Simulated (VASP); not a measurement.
Na2S: single point with PBEsol

Crystal: Na2S.

```
S Na
1.0
     0.00000    3.27350    3.24077
     3.27350    0.00000    3.24077
     3.27350    3.27350    0.00000
S Na
1 2
Direct
  0.00000 0.00000 0.00000
  0.75000 0.75000 0.75000
  0.25764 0.25764 0.24236
```

This cell differs from its parent crystal: last atom moved by 0.05 Å along z, cell strained by -1.0% along z.

```yaml
Program: VASP 6.6.1
Task: single point
Functional: PBEsol
Potentials_or_basis: VASP PAW PBE potentials, release 64 (S, Na_pv)
Cutoff: 690 eV
k_mesh: 12 × 12 × 12
Occupations: gaussian, width 0.03 eV
Spin: no spin polarisation
Tolerance_level: standard
Purpose: energy
Further_INCAR_settings: ALGO = Normal; EDIFF = 1e-08; NBANDS = 32
```

```yaml
Pressure: -0.3 GPa
Largest_force: 0.110 eV/Å
Band_gap_on_the_k_mesh: 2.38 eV
```

Forces in eV/Å, atoms in the order of the input:
```
S    0.000  0.000  0.070
Na   0.000  0.000  0.040
Na   0.000  0.000 -0.110
```

Stress tensor (GPa, compression positive):
```
-0.38 -0.15  0.00
-0.15 -0.38  0.00
 0.00  0.00  0.01
```

Levels at points of the mesh, in eV from the valence-band top:
```tsv
k point	band 8	band 9	band 10	band 11	band 12	band 13
(0.00, 0.00, 0.00)	-0.04	0.00	0.00	2.38	7.67	7.67
(0.50, 0.00, 0.00)	-1.71	-0.15	-0.14	4.72	6.32	7.02
(0.00, 0.00, 0.50)	-1.69	-0.18	-0.13	4.73	6.33	7.03
(0.50, 0.50, 0.00)	-1.50	-0.52	-0.49	3.69	5.92	8.51
(0.50, 0.00, 0.50)	-1.53	-0.47	-0.47	3.69	5.98	8.41
```

Run time: 5.4 min on 1 thread of Intel(R) Xeon(R) 6975P-C (Granite Rapids) (shared host), peak memory 0.71 GiB.

Caveat: the cell differs from its parent crystal (last atom moved by 0.05 Å along z, cell strained by -1.0% along z); the PAW data sets were made with another functional, which shifts forces and pressure a little. A k mesh can miss the band edges.
